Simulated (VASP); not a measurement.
Crystal: Cd2BiSb2.

```
CELL_PARAMETERS angstrom
-2.32265 2.32265 6.09408
2.32265 -2.32265 6.09408
2.32265 2.32265 -6.09408
ATOMIC_POSITIONS crystal
Cd 0.25000 0.75000 0.50000
Cd 0.75000 0.25000 0.50000
Sb 0.62600 0.62600 0.00000
Sb 0.37400 0.37400 0.00000
Bi 0.00000 0.00000 0.00000
```

- Program: VASP 6.6.1
- Task: relaxation of cell and atoms
- Functional: PBE
- Potentials or basis: VASP PAW PBE potentials, release 64 (Cd, Sb, Bi_d)
- Cutoff: 500 eV
- k mesh: 6 × 6 × 6
- Occupations: gaussian, width 0.1 eV
- Spin: no spin polarisation

At the start: pressure 9.2 GPa; volume 26.30 Å³/atom.

**Question.** How do energy, volume and symmetry change on relaxing?

**Answer.** Over 23 steps the energy falls by 261.6 meV/atom and the volume is 28.46 Å³/atom (+8.2 %); space group I4/mmm (No. 139, to 0.1 Å) before and after.

The path:
| step | energy change (eV) | largest force (eV/Å) | pressure (GPa) | volume (Å³) |
| --- | --- | --- | --- | --- |
| 1 | 0.0000 | 1.9517 | 9.17 | 131.50 |
| 2 | -0.5629 | 0.3256 | -2.90 | 162.28 |
| 3 | -0.6452 | 0.6313 | -0.59 | 152.69 |
| 4 | -0.7020 | 0.4578 | -0.41 | 151.35 |
| 5 | -0.8207 | 0.2157 | 0.27 | 147.26 |
| 6 | -0.6041 | 2.6836 | 3.68 | 138.78 |
| 7 | -0.8315 | 0.6060 | 0.64 | 145.78 |
| 8 | -0.8597 | 0.6848 | 0.59 | 145.54 |
| 9 | -0.9456 | 0.8473 | 0.49 | 144.75 |
| 10 | -1.0714 | 0.9659 | 0.64 | 142.81 |
| 11 | -1.1020 | 0.9855 | 3.00 | 137.60 |
| 12 | -1.1297 | 0.9790 | 1.90 | 139.68 |
| 13 | -1.1274 | 1.0027 | 2.28 | 138.86 |
| 14 | -1.2165 | 0.5258 | 0.44 | 143.11 |
| 15 | -1.2236 | 0.4152 | -0.20 | 144.86 |
| 16 | -1.2346 | 0.4228 | -0.09 | 144.17 |
| 17 | -1.2630 | 0.3790 | 0.34 | 142.12 |
| 18 | -1.2833 | 0.1814 | 1.53 | 138.05 |
| 19 | -1.2896 | 0.1274 | 1.38 | 138.40 |
| 20 | -1.3001 | 0.0209 | 0.96 | 139.43 |
| 21 | -1.3011 | 0.0718 | 0.81 | 139.83 |
| 22 | -1.3048 | 0.0513 | 0.54 | 140.55 |
| 23 | -1.3080 | 0.0049 | -0.07 | 142.31 |

Final structure:
```
Cd Sb Bi
1.0
    -2.13705    2.13705    7.79021
     2.13705   -2.13705    7.79021
     2.13705    2.13705   -7.79021
Cd Sb Bi
2 2 1
Direct
  0.25000 0.75000 0.50000
  0.75000 0.25000 0.50000
  0.60522 0.60522 0.00000
  0.39478 0.39478 0.00000
  0.00000 0.00000 0.00000
```

Caveat: a cell axis changed by over 15 % at a fixed basis, so the end point is rough.
